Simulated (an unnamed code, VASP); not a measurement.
# Si3B5: VASP beside the unnamed code

```xyz
8
Lattice="2.1579 -2.5475 0.0000 2.1579 2.5475 0.0000 -2.0885 0.0000 7.9195" Properties=species:S:1:pos:R:3 pbc="T T T"
Si    1.1137    2.5097    3.9597
Si    0.0300    1.2850    5.6337
Si    2.1974    1.2850    2.2857
B     1.3045   -0.1969    1.1413
B     0.9229   -0.1969    6.7782
B    -0.5870   -1.0182    7.3657
B     2.1579    2.4409    0.0000
B     2.8144   -1.0182    0.5538
```

Change from the starting cell: the structure that the rattled cell fell into.

Alike in both runs: task relaxation of cell and atoms; functional PBE; k mesh 10 × 10 × 4; occupations gaussian, width 0.1 eV; no spin polarisation.

|  | VASP | unnamed code |
| --- | --- | --- |
| version | VASP 6.6.1 | unnamed code |
| potentials or method | VASP PAW PBE potentials, release 64 (Si, B) | scalar-relativistic, plane waves, PAW |
| plane-wave cutoff (eV) | 600 | 420 |
| valence electrons in the cell | 27 | 27 |

The unnamed code gave:

* gap on the k mesh at the Fermi level, each at its own relaxed structure (eV): none
* relaxed volume (Å³/atom): 10.88
* relaxed length of the cell vector where the two differ most in proportion (Å): 3.375

Problem. What did VASP give for the same quantities?

Solution. gap on the k mesh at the Fermi level, each at its own relaxed structure (eV): none; relaxed volume (Å³/atom): 10.87; relaxed length of the cell vector where the two differ most in proportion (Å): 3.375.

A gap of «none» marks a metal or a gap that the smearing closes.

Time and hardware:

|  | VASP | unnamed code |
| --- | --- | --- |
| wall time | not given | 64 s |
| run on | 1 core | 1 thread |
| processor | Intel Xeon 6975P-C (Granite Rapids) | AMD EPYC 9R45 (Zen 5) |
| launch command | `mpirun -np 1 vasp_std > vasp.out` | `dft run input.yaml --threads 1 --pin off --max-ram 2560MiB --backend cpu --events-out ev --progress --plain --runs-dir out` |

Each time is that of a single run on a host shared with other jobs, which can slow it. The unnamed code's time covers its whole relaxation, of 11 steps. The unnamed code was a development build. These times show the scale of the cost.
